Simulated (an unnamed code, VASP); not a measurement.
**One calculation of SnO, two programs**

```xyz
8
Lattice="3.8202 0.0000 0.0000 0.0000 3.8202 0.0000 0.0000 0.0000 22.2261" Properties=species:S:1:pos:R:3 pbc="T T T"
Sn    2.8651    0.9550    4.5000
Sn    0.9550    2.8651    6.8630
Sn    0.9550    4.2977   10.8630
Sn   -0.9550    6.2078   13.2261
O     0.9550    0.9550    5.6815
O     2.8651    2.8651    5.6815
O    -0.9550    4.2977   12.0446
O     0.9550    6.2078   12.0446
```

Alike in both runs: task single point; functional PBE; dispersion D3(BJ); k mesh 7 × 7 × 1; occupations gaussian, width 0.05 eV; no spin polarisation.

|  | VASP | unnamed code |
| --- | --- | --- |
| version | VASP 6.6.1 | unnamed code |
| potentials or method | VASP PAW PBE potentials, release 64 (Sn_d, O_h) | scalar-relativistic, plane waves, PAW |
| plane-wave cutoff (eV) | 1000 | 420 |
| valence electrons in the cell | 80 | 80 |

```tsv
	VASP	unnamed code	unnamed code less VASP
gap on the k mesh at the Fermi level (eV)	2.31	2.31	+0.006
least direct gap on the mesh (eV)	2.52	2.55	+0.028
rms of the force components (eV/Å)	0.035	0.014	-0.0215
```

How long it took:

- unnamed code: 13 s of wall time on 2 threads of an Intel Xeon Platinum 8259CL (Skylake/Cascade Lake), started by `dft run input.yaml --threads 2 --pin off --max-ram 6144MiB --backend cpu --events-out ev --progress --plain --runs-dir out`.

Each run was timed once on a host shared with other jobs, which can slow it. A run may also have computed things that aren't shown. The unnamed code was a development build. These times show the scale of the cost.
